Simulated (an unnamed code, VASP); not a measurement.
Two plane-wave programs on Rb2H3

File INCAR:

```
SYSTEM = Rb2H3
PREC     = Accurate       ! precision mode
ENCUT    = 600            ! plane-wave cutoff, eV
EDIFF    = 1E-6           ! SCF threshold, eV
ISMEAR   = 0              ! smearing method
SIGMA    = 0.1            ! smearing width, eV
LREAL    = .False.        ! projectors in reciprocal space
LASPH    = .True.         ! aspherical terms in the spheres
NELM     = 80             ! most SCF steps
ALGO     = Normal         ! electronic algorithm
ISIF     = 3              ! what is computed and relaxed
LWAVE    = .False.        ! write WAVECAR
LCHARG   = .False.        ! write CHGCAR
GGA      = PE             ! functional
IBRION   = 2              ! ionic algorithm
NSW      = 100            ! ionic steps
EDIFFG   = -0.01          ! ionic threshold
```

The input KPOINTS:

```
Automatic mesh
0
Gamma
  9 9 4
  0 0 0
```

The input POSCAR:

```
Rb2H3
1.0
    5.1356162483      0.0000000000      0.0000000000
   -2.5678081242      4.4475741351      0.0000000000
    0.0000000000      0.0000000000     13.4239368159
Rb H
2 3
Direct
    0.6666666667      0.3333333333      0.1857695640
    0.6666666667      0.3333333333      0.8142304360
    0.0000000000      0.0000000000      0.4718965026
    0.0000000000      0.0000000000      0.5281034974
    0.6666666667      0.3333333333      0.0000000000
```

Input for the unnamed code:

```yaml
crystal:
  lattice:
    - [5.1356162483, 0.0, 0.0]
    - [-2.5678081242, 4.4475741351, 0.0]
    - [0.0, 0.0, 13.4239368159]
  atoms:
    - { symbol: Rb, position: [0.6666666667, 0.3333333333, 0.185769564] }
    - { symbol: Rb, position: [0.6666666667, 0.3333333333, 0.814230436] }
    - { symbol: H, position: [0.0, 0.0, 0.4718965026] }
    - { symbol: H, position: [0.0, 0.0, 0.5281034974] }
    - { symbol: H, position: [0.6666666667, 0.3333333333, 0.0] }
basis:
  ecutwfc: 420
kpoints:
  mp_grid: { grid: [9, 9, 4] }
hamiltonian:
  xc: pbe
scf:
  occupations: { method: gaussian, width: 0.1 }
output:
  forces: true
  stress: true
  eigenvalues: true
relax:
  adjacent_minimum: "off"
  f_tol: 0.01
  max_steps: 80
  cell: { stress_tol: 0.05 }
```

Alike in both runs: task relaxation of cell and atoms; functional PBE; k mesh 9 × 9 × 4; occupations gaussian, width 0.1 eV; no spin polarisation.

```csv
,VASP,unnamed code
version,VASP 6.6.1,unnamed code
potentials or method,"VASP PAW PBE potentials, release 64 (Rb_sv, H)","scalar-relativistic, plane waves, PAW"
plane-wave cutoff (eV),600,420
valence electrons in the cell,21,21
```

```tsv
	VASP	unnamed code	unnamed code less VASP
gap on the k mesh at the Fermi level, each at its own relaxed structure (eV)	none	none	-
relaxed volume (Å³/atom)	63.72	63.64	-0.084
relaxed length of the cell vector where the two differ most in proportion (Å)	14.181	14.138	-0.0437
```

A gap of «none» marks a metal or a gap that the smearing closes.

Run times:

|  | unnamed code | VASP |
| --- | --- | --- |
| wall time | 30 s | not given |
| run on | 1 thread | 1 core |
| processor | AMD EPYC 9R45 (Zen 5) | AMD EPYC 9R45 (Zen 5) |
| launch command | `dft run input.yaml --threads 1 --pin off --max-ram 2048MiB --backend cpu --events-out ev --progress --plain --runs-dir out` | `mpirun -np 1 vasp_std > vasp.out` |

Each run was timed once on a host shared with other jobs, which can slow it. The unnamed code's time covers its whole relaxation, of 6 steps. The unnamed code was a development build. These times show the scale of the cost.
